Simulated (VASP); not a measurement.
Runs of VASP 6.6.1 on AlP. The structure is that of space group F-43m (No. 216), or close to it. The cells are those of the table. 

| cell | gap on the mesh (eV) | pressure (GPa) |
| --- | --- | --- |
| a = 3.723 Å, angles 60.0°, 2 atoms | 1.21 | (b) |
| a = 3.670, b = 3.707 Å, angles 59.7, 60.7, 59.7°, 2 atoms | 0.99 | 15.0 |
| a = 3.990 Å, angles 60.0°, 2 atoms | (a) | (c) |
| a = 3.880 Å, angles 60.0°, 2 atoms | 1.47 | -2.5 |

Alike in all rows: task single point; level LDA; potentials or basis VASP PAW LDA potentials, release 64 (Al, P); no spin polarisation; k mesh 10 × 10 × 10; cutoff (eV) 500; smearing gaussian 0.05 eV.

Question: Estimate the missing entries.

Answer: (a) 1.61; (b) 10.4; (c) -8.0.

A k mesh can miss the band edges.

Timing: 4 timed runs behind this (LDA single point; inputs of 2 atoms) took 10 to 18 s of wall time each, on one MPI rank of Intel Xeon 6975P-C (Granite Rapids). The hosts were shared with other jobs.
